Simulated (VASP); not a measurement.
# Hg (P6_3/mmc) in VASP: further runs

Hg is run at these levels: LDA; tasks: single point.

Program: VASP 6.6.1. These are calculated values, not measurements. Logs are shortened: lines on timing, memory, paths and dates and some standing lists are left out, and cuts for length are marked.

## (1) The cell of the first run

Symmetry: P6_3/mmc, No. 194, hexagonal system. Conventional cell: a = 3.072 Å, b = 3.072 Å, c = 5.211 Å, α = 90.00°, β = 90.00°, γ = 120.00°. Within 4.0 Å of Hg (site symmetry -6m2) lie 12 Hg at 3.07 to 3.15 Å.

## (2) Single point, LDA (21.30 Å³/atom)

Contents of INCAR:

```
SYSTEM = Hg
PREC = Accurate
ENCUT = 520
EDIFF = 1E-7
ISMEAR = -1
SIGMA = 0.1
LREAL = .FALSE.
LASPH = .TRUE.
NELM = 100
ALGO = Normal
ISIF = 2
LWAVE = .FALSE.
LCHARG = .FALSE.
GGA = CA
NBANDS = 19
```

Contents of KPOINTS:

```
regular mesh
0
G
  13 13 7
  0 0 0
```

Contents of POSCAR:

```
Hg
1.0
    3.0722876241      0.0000000000      0.0000000000
   -1.5361438120      2.6606791302      0.0000000000
    0.0000000000      0.0000000000      5.2113202912
Hg
2
Direct
    0.3333333333      0.6666666667      0.2500000000
    0.6666666667      0.3333333333      0.7500000000
```

Potentials or basis: VASP PAW LDA potentials, release 64 (Hg).

Run with:

```bash
$ cat potpaw_LDA.64/Hg/POTCAR > POTCAR
$ mpirun -np 1 vasp_std > vasp.out
```

OUTCAR:

```text
SYSTEM = Hg
   PREC = Accurate
   ENCUT = 520
   EDIFF = 1E-7
   ISMEAR = -1
   LREAL = .FALSE.
   LASPH = .TRUE.
   NELM = 100
   ISIF = 2
   GGA = CA

 ion  position               nearest neighbor table
   1  0.333  0.667  0.250-   2 3.15   2 3.15   2 3.15   2 3.15   2 3.15   2 3.15
   2  0.667  0.333  0.750-   1 3.15   1 3.15   1 3.15   1 3.15   1 3.15   1 3.15

  LATTYP: Found a hexagonal cell.
 ALAT       =     3.0722876241
 C/A-ratio  =     1.6962345095

  Lattice vectors:

 A1 = (   3.0722876241,   0.0000000000,   0.0000000000)
 A2 = (  -1.5361438120,   2.6606791302,   0.0000000000)
 A3 = (   0.0000000000,   0.0000000000,   5.2113202912)

Analysis of symmetry for initial positions (statically):
=====================================================================
 Subroutine PRICEL returns:
 Original cell was already a primitive cell.

 Routine SETGRP: Setting up the symmetry group for a
 hexagonal supercell.

 Subroutine GETGRP returns: Found 24 space group operations
 (whereof 12 operations were pure point group operations)
 out of a pool of 24 trial point group operations.

The static configuration has the point symmetry D_3d.
 The point group associated with its full space group is D_6h.

Analysis of symmetry for dynamics (positions and initial velocities):
=====================================================================
 Subroutine PRICEL returns:
 Original cell was already a primitive cell.

 Routine SETGRP: Setting up the symmetry group for a
 hexagonal supercell.

 Subroutine GETGRP returns: Found 24 space group operations
 (whereof 12 operations were pure point group operations)
 out of a pool of 24 trial point group operations.

The dynamic configuration has the point symmetry D_3d.
 The point group associated with its full space group is D_6h.

 Subroutine INISYM returns: Found 24 space group operations
 (whereof 12 operations are pure point group operations),
 and found     1 'primitive' translations

----------------------------------------------------------------------------------------

                                     Primitive cell

  volume of cell :      42.5993

  direct lattice vectors                    reciprocal lattice vectors
     3.072287624  0.000000000  0.000000000     0.325490358  0.187921946  0.000000000
    -1.536143812  2.660679130  0.000000000     0.000000000  0.375843892  0.000000000
     0.000000000  0.000000000  5.211320291     0.000000000  0.000000000  0.191889952

  length of vectors
     3.072287624  3.072287624  5.211320291     0.375843892  0.375843892  0.191889952

  position of ions in fractional coordinates (direct lattice)
     0.333333333  0.666666667  0.250000000
     0.666666667  0.333333333  0.750000000

  ion indices of the primitive-cell ions
   primitive index   ion index
                 1           1
                 2           2

----------------------------------------------------------------------------------------

 KPOINTS: regular mesh

Automatic generation of k-mesh.
 Grid dimensions read from file:
 generate k-points for:   13   13    7

 Generating k-lattice:

  Cartesian coordinates                     Fractional coordinates (reciprocal lattice)
     0.025037720  0.014455534  0.000000000     0.076923077  0.000000000  0.000000000
     0.000000000  0.028911069  0.000000000     0.000000000  0.076923077  0.000000000
     0.000000000  0.000000000  0.027412850     0.000000000  0.000000000  0.142857143

  Length of vectors
     0.028911069  0.028911069  0.027412850

  Shift w.r.t. Gamma in fractional coordinates (k-lattice)
     0.000000000  0.000000000  0.000000000

 Subroutine IBZKPT returns following result:
 ===========================================

 Found     84 irreducible k-points:

 Following reciprocal coordinates:
            Coordinates               Weight
  0.000000  0.000000  0.000000      1.000000
  0.076923 -0.000000  0.000000      6.000000
  0.153846  0.000000  0.000000      6.000000
  0.230769  0.000000  0.000000      6.000000
  0.307692  0.000000  0.000000      6.000000
  0.384615  0.000000  0.000000      6.000000
[... 16 lines left out ...]
  0.076923 -0.000000  0.142857     12.000000
  0.153846  0.000000  0.142857     12.000000
 [... further k-points ...]
   k-points           NKPTS =     84   k-points in BZ     NKDIM =     84   number of bands    NBANDS=     19
   number of dos      NEDOS =    301   number of ions     NIONS =      2
   total plane-waves  NPLWV =  23040
   dimension x,y,z NGX =    24 NGY =   24 NGZ =   40
   dimension x,y,z NGXF=    48 NGYF=   48 NGZF=   80
   ions per type =               2
   NGX,Y,Z   is equivalent  to a cutoff of  12.99, 12.99, 12.76 a.u.
   NGXF,Y,Z  is equivalent  to a cutoff of  25.97, 25.97, 25.52 a.u.
 SYSTEM =  Hg
   PREC   = accura    normal or accurate (medium, high low for compatibility)
   ISTART =      0    job   : 0-new  1-cont  2-samecut
   ICHARG =      2    charge: 1-file 2-atom 10-const
   ISPIN  =      1    spin polarized calculation?
   LNONCOLLINEAR =      F non collinear calculations
   LSORBIT =      F    spin-orbit coupling
   LASPH  =      T    aspherical Exc in radial PAW
   ENCUT  =  520.0 eV  38.22 Ry    6.18 a.u.   5.71  5.71  9.69*2*pi/ulx,y,z
   NELM   =    100;   NELMIN=  2; NELMDL= -5     # of ELM steps
   EDIFF  = 0.1E-06   stopping-criterion for ELM
   LREAL  =      F    real-space projection
   EDIFFG = 0.1E-05   stopping-criterion for IOM
   NSW    =      0    number of steps for IOM
   IBRION =     -1    ionic relax: 0-MD 1-quasi-New 2-CG
   NFREE  =      0    steps in history (QN), initial steepest desc. (CG)
   ISIF   =      2    stress and relaxation
   ISYM   =      2    0-nonsym 1-usesym 2-fastsym
   POTIM  = 0.5000    time-step for ionic-motion
   TEBEG  =    0.0;   TEEND  =   0.0 temperature during run
   PSTRESS=    0.0 pullay stress
   NELECT =      24.0000    total number of electrons
   NUPDOWN=      -1.0000    fix difference up-down
   EMIN   =  10.00;   EMAX   =-10.00  energy-range for DOS
   EFERMI =   0.00;   METHOD = LEGACY
   ISMEAR =    -1;   SIGMA  =   0.10  broadening in eV -4-tet -1-fermi 0-gaus
   EFERMI_NEDOS =   21; number of points for ismear=-14 and -15
   IALGO  =     38    algorithm
   IMIX   =      4    mixing-type and parameters
     AMIX     =   0.40;   BMIX     =  1.00
     AMIX_MAG =   1.60;   BMIX_MAG =  1.00
  volume/ion in A,a.u.               =      21.30       143.74
  Fermi-wavevector in a.u.,A,eV,Ry     =   1.352107  2.555113 24.874096  1.828194
  Thomas-Fermi vector in A             =   2.479474
   LORBIT       =      0    0 simple, 1 ext, 2 COOP (PROOUT), +10 PAW based schemes
   GGA     = CA    functional components
   LHFCALC =     F    Hartree Fock is set to
   AEXX    =    0.0000 exact exchange contribution
   IVDW    =     0    specifies the selected vdW correction
   LEPSILON=     F    determine dielectric tensor
   LRPA    =     F    only Hartree local field effects (RPA)
 non-spin polarized calculation
  energy-cutoff  :      520.00
  volume of cell :       42.60
 maximum number of plane-waves:      1178
 NGX is ok and might be reduce to    24

 number of electron      23.9999995 magnetization

 Free energy of the ion-electron system (eV)
  ---------------------------------------------------
  ext. energy  EPLUGINS =         0.00000000
  ---------------------------------------------------
  free energy    TOTEN  =        -1.85932242 eV

  energy without entropy =       -1.83444005  energy(sigma->0) =       -1.84688124

 E-fermi :   3.4471     XC(G=0): -11.7481

 val. band max:        3.4180635712   @ k =   0.2308   0.0000   0.0000
 cond. band min:       3.4620176510   @ k =   0.3846   0.0000   0.0000
 fundamental gap:      0.0439540798
 Fermi energy:         3.4471479396

 k-point     1 :       0.0000    0.0000    0.0000
  band No.  band energies     occupation
      1      -6.5853      2.00000
      2      -5.3094      2.00000
      3      -4.0901      2.00000
      4      -3.8938      2.00000
      5      -3.8938      2.00000
      6      -3.7464      2.00000
[... 11 lines left out ...]
     18      18.6550      0.00000
     19      19.9991      0.00000

 k-point     2 :       0.0769   -0.0000    0.0000
  band No.  band energies     occupation
      1      -6.4325      2.00000
      2      -5.2106      2.00000
      3      -4.1046      2.00000
      4      -3.8756      2.00000
      5      -3.8192      2.00000
      6      -3.7729      2.00000
[... 11 lines left out ...]
     18      19.1487      0.00000
     19      20.3169      0.00000

 k-point     3 :       0.1538    0.0000    0.0000
  band No.  band energies     occupation
      1      -6.0001      2.00000
      2      -4.9692      2.00000
      3      -4.1541      2.00000
      4      -3.8795      2.00000
      5      -3.7074      2.00000
      6      -3.6087      2.00000
[... 11 lines left out ...]
     18      18.3026      0.00000
     19      18.5083      0.00000

 k-point     4 :       0.2308    0.0000    0.0000
  band No.  band energies     occupation
      1      -5.4139      2.00000
      2      -4.8105      2.00000
      3      -4.0591      2.00000
      4      -3.9585      2.00000
      5      -3.9134      2.00000
      6      -3.5831      2.00000
[... 11 lines left out ...]
     18      17.0683      0.00000
     19      18.4837      0.00000

 k-point     5 :       0.3077    0.0000    0.0000
  band No.  band energies     occupation
      1      -5.0175      2.00000
      2      -4.8791      2.00000
      3      -4.3086      2.00000
      4      -3.8404      2.00000
      5      -3.6991      2.00000
      6      -3.6257      2.00000
[... 11 lines left out ...]
     18      17.0422      0.00000
     19      17.6109      0.00000

 k-point     6 :       0.3846    0.0000    0.0000
  band No.  band energies     occupation
      1      -5.0302      2.00000
      2      -4.9139      2.00000
      3      -4.5680      2.00000
      4      -3.7887      2.00000
      5      -3.6718      2.00000
      6      -3.6146      2.00000
[... 11 lines left out ...]
     18      16.9660      0.00000
     19      17.0557      0.00000

 k-point     7 :       0.4615   -0.0000    0.0000
  band No.  band energies     occupation
      1      -5.1056      2.00000
      2      -4.9332      2.00000
      3      -4.7033      2.00000
      4      -3.8372      2.00000
      5      -3.6783      2.00000
      6      -3.5648      2.00000
[... 11 lines left out ...]
     18      16.6385      0.00000
     19      16.7290      0.00000

 k-point     8 :       0.0769    0.0769    0.0000
  band No.  band energies     occupation
      1      -6.1379      2.00000
      2      -5.0340      2.00000
      3      -4.1528      2.00000
      4      -3.8257      2.00000
      5      -3.8205      2.00000
      6      -3.6635      2.00000
[... 256 lines left out ...]
 k-point    20 :       0.3846    0.2308    0.0000
  band No.  band energies     occupation
      1      -4.6642      2.00000
      2      -4.5126      2.00000
      3      -4.3733      2.00000
      4      -3.9194      2.00000
      5      -3.7652      2.00000
      6      -3.6346      2.00000
[... 11 lines left out ...]
     18      11.7189      0.00000
     19      13.9083      0.00000

 k-point    21 :       0.3077    0.3077    0.0000
  band No.  band energies     occupation
      1      -4.6559      2.00000
      2      -4.2941      2.00000
      3      -4.2493      2.00000
      4      -3.9149      2.00000
      5      -3.8514      2.00000
      6      -3.8030      2.00000
[... 11 lines left out ...]
     18      10.7842      0.00000
     19      13.3724      0.00000

 k-point    22 :       0.0000    0.0000    0.1429
  band No.  band energies     occupation
      1      -6.4546      2.00000
      2      -5.2956      2.00000
      3      -4.0989      2.00000
      4      -3.9127      2.00000
      5      -3.9127      2.00000
      6      -3.7697      2.00000
[... 11 lines left out ...]
     18      18.4054      0.00000
     19      19.8063      0.00000

 k-point    23 :       0.0769   -0.0000    0.1429
  band No.  band energies     occupation
      1      -6.3030      2.00000
      2      -5.1934      2.00000
      3      -4.1044      2.00000
      4      -3.9179      2.00000
      5      -3.8424      2.00000
      6      -3.8023      2.00000
[... 11 lines left out ...]
     18      18.6578      0.00000
     19      19.3518      0.00000

 k-point    24 :       0.1538    0.0000    0.1429
  band No.  band energies     occupation
      1      -5.8785      2.00000
      2      -4.9435      2.00000
      3      -4.1407      2.00000
      4      -3.9339      2.00000
      5      -3.8294      2.00000
      6      -3.6582      2.00000
[... 11 lines left out ...]
     18      17.1609      0.00000
     19      18.9144      0.00000

 [... further k-points ...]
[... 5 lines left out ...]
  --------------------------------------------------------------------------------------
  -------------------------------------------------------------------------------------
  Total        0.8336400      0.8336400      0.6854380      0.0000000      0.0000000      0.0000000
  in kB       31.3535706     31.3535706     25.7796262      0.0000000      0.0000000      0.0000000
  external PRESSURE =      29.4955891 kB  Pullay stress =       0.0000000 kB

 VOLUME and BASIS-vectors are now :
 -----------------------------------------------------------------------------
  energy-cutoff  :      520.00
  volume of cell :       42.60
      direct lattice vectors                 reciprocal lattice vectors
     3.072287624  0.000000000  0.000000000     0.325490358  0.187921946  0.000000000
    -1.536143812  2.660679130  0.000000000     0.000000000  0.375843892  0.000000000
     0.000000000  0.000000000  5.211320291     0.000000000  0.000000000  0.191889952

 POSITION                                       TOTAL-FORCE (eV/Angst)
 -----------------------------------------------------------------------------------
     -0.00000      1.77379      1.30283         0.000000     -0.000000      0.000000
      1.53614      0.88689      3.90849        -0.000000      0.000000      0.000000
 -----------------------------------------------------------------------------------
    total drift:                               -0.000000      0.000000     -0.000000

  FREE ENERGIE OF THE ION-ELECTRON SYSTEM (eV)
  ---------------------------------------------------
  free  energy   TOTEN  =        -1.8593224196 eV

  energy  without entropy=       -1.8344400515  energy(sigma->0) =       -1.84688124
```

Run time: 63 s. Hardware: 1 thread of Oxide Virtual Turin-like, shared host; peak memory 0.14 GiB.

Results:

* Free energy: -1.8593 eV
* Pressure: 2.9 GPa
* Band gap on the k mesh: zero (bands 12 and 13 overlap by 2.06 eV)

Levels at points of the mesh, in eV from the Fermi level:
```tsv
k point	band 9	band 10	band 11	band 12	band 13	band 14	band 15	band 16
(0.00, 0.00, 0.00)	-6.78	-6.06	-6.06	-2.35	-1.85	13.52	13.74	13.98
```

Caveat: spin-orbit coupling is left out, which moves the levels of the heavy elements.

[end of part 1 of 2]

The gap in the log of VASP goes by the Fermi energy; the results here count the filled bands.